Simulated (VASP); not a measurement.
Here is a VASP 6.6.1 calculation.

Contents of INCAR:

```
SYSTEM = SiB
PREC     = Accurate       ! precision mode
ENCUT    = 500            ! plane-wave cutoff, eV
EDIFF    = 1E-6           ! SCF threshold, eV
ISMEAR   = 0              ! smearing method
SIGMA    = 0.2            ! smearing width, eV
LREAL    = .FALSE.        ! projectors in reciprocal space
LASPH    = .TRUE.         ! aspherical terms in the spheres
NELM     = 120            ! most SCF steps
ALGO     = Normal         ! electronic algorithm
ISIF     = 2              ! what is computed and relaxed
LWAVE    = .FALSE.        ! write WAVECAR
LCHARG   = .FALSE.        ! write CHGCAR
GGA      = PE             ! functional
NBANDS   = 20             ! bands
GGA_COMPAT= .FALSE.
```

File KPOINTS:

```
Automatic mesh
0
G
  4 4 4
  0 0 0
```

File POSCAR:

```
SiB
1.0
    4.1643458027      0.0000000000      0.0000000000
    0.0000000000      4.1643458027      0.0000000000
    0.0000000000      0.0000000000      3.9808086315
Si B
3 3
Direct
    0.5000000000      0.5000000000      0.5000000000
    0.0000000000      0.5000000000      0.7956188220
    0.5000000000      0.0000000000      0.2043811780
    0.0000000000      0.5000000000      1.2982074995
    0.5000000000      0.0000000000     -0.2982074995
    0.0000000000      0.0000000000      0.5000000000
```

Potentials or basis: VASP PAW PBE potentials, release 64 (Si, B).

Run with:

```sh
$ cat potpaw_PBE.64/Si/POTCAR potpaw_PBE.64/B/POTCAR > POTCAR
$ mpirun -np 1 vasp_std > vasp.out
```

Task: Predict the band gap on the k mesh.

Result: Zero (an odd number of electrons rules out a gap without spin polarisation).

Task: What does it give for the largest force?

Result: 0.024 eV/Å.

Forces on the atoms (eV/Å):
```
Si   0.000  0.000  0.000
Si   0.000  0.000 -0.024
Si   0.000  0.000  0.024
B    0.000  0.000  0.008
B    0.000  0.000 -0.008
B    0.000  0.000  0.000
```

Caveat: the k points lie up to 0.39 Å⁻¹ apart, too coarse for converged energies and pressures of a metal; an odd number of electrons without spin polarisation forces a metal; a magnetic or distorted state may lie lower.

The PBE single point behind this (6 atoms in its input) took 34 s of wall time on one MPI rank of Intel Xeon (Emerald Rapids). The host was shared with other jobs, which can slow a run.
